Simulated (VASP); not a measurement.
## PtSe2: relaxation of cell and atoms with r2SCAN+D4

Crystal: PtSe2.

```xyz
3
Lattice="3.7240 0.0000 0.0000 -1.8620 3.2251 0.0000 0.0000 0.0000 5.0620" Properties=species:S:1:pos:R:3 pbc="T T T"
Pt    0.0000    0.0000    0.0000
Se    0.0000    2.1501    1.2655
Se    1.8620    1.0750    3.7965
```

| Item | Value |
| --- | --- |
| Program | VASP 6.6.1 |
| Task | relaxation of cell and atoms |
| Functional | r2SCAN |
| Dispersion | D4 |
| Potentials or basis | VASP PAW PBE potentials, release 64 (Pt, Se) |
| Cutoff | 550 eV |
| k mesh | 10 × 10 × 7 |
| Occupations | fermi-dirac, width 0.1 eV |
| Spin | no spin polarisation |
| Dipole correction | no |
| Further INCAR settings | ALGO = Normal; EDIFF = 1e-07; IBRION = 2; EDIFFG = -0.01; NSW = 60; ISIF = 3 |

The relaxed volume is 21.22 Å³/atom. The relaxed cell is a = 3.736 Å, b = 3.736 Å, c = 5.268 Å, α = 90.00°, β = 90.00°, γ = 120.00° and the space group after relaxing (to 0.1 Å) is P-3m1 (No. 164). The energy gained by relaxing is 7.8 meV/atom and the ionic steps are 14. The pressure after relaxing is 0.0 GPa and the largest force after relaxing is 0.008 eV/Å. The band gap on the k mesh is zero (bands 11 and 12 overlap by 0.18 eV). The dispersion energy per atom is -0.168 eV.

Forces on the atoms (eV/Å):
```
Pt   0.000  0.000  0.000
Se   0.000  0.000  0.008
Se   0.000  0.000 -0.008
```

Stress tensor (GPa, compression positive):
```
-0.02  0.00  0.00
 0.00 -0.02  0.00
 0.00  0.00  0.05
```

Step by step:
```
step  energy change (eV)  largest force (eV/Å)  pressure (GPa)  volume (Å³)
   1              0.0000                0.3889            3.75        60.80
   2              0.0389                0.5858           -5.59        65.07
   3             -0.0196                0.0023           -0.04        62.31
   4             -0.0196                0.0095            0.03        62.28
   5             -0.0204                0.0136            0.06        62.31
   6             -0.0211                0.0611            0.11        62.39
   7             -0.0216                0.0594            0.03        62.57
   8             -0.0226                0.0544           -0.21        63.11
   9             -0.0226                0.0460           -0.64        64.18
  10             -0.0230                0.0484           -0.43        63.65
  11             -0.0232                0.0297           -0.28        63.66
  12             -0.0233                0.0057           -0.10        63.67
  13             -0.0232                0.0430            0.27        63.69
  14             -0.0234                0.0076            0.00        63.67
```

Final structure:
```
CELL_PARAMETERS angstrom
3.73596 0.00000 0.00000
-1.86798 3.23544 0.00000
0.00000 0.00000 5.26773
ATOMIC_POSITIONS crystal
Pt 0.00000 0.00000 0.00000
Se 0.33333 0.66667 0.24588
Se 0.66667 0.33333 0.75412
```

Levels at points of the mesh, in eV from the Fermi level:
| k point | band 8 | band 9 | band 10 | band 11 | band 12 | band 13 | band 14 | band 15 |
| --- | --- | --- | --- | --- | --- | --- | --- | --- |
| (0.00, 0.00, 0.00) | -2.69 | -1.09 | -1.09 | 0.20 | 1.63 | 1.63 | 4.31 | 4.59 |
| (0.50, 0.00, 0.00) | -3.59 | -3.48 | -3.41 | -3.02 | 0.85 | 2.29 | 4.94 | 6.23 |

It took 83 min on 1 thread of Oxide Virtual Turin-like Processor (shared host), peak memory 0.22 GiB.

Caveat: the PAW data sets were made with another functional, which shifts forces and pressure a little; spin-orbit coupling is left out, which moves the levels of the heavy elements. Zero-point motion and thermal expansion aren't in these numbers.
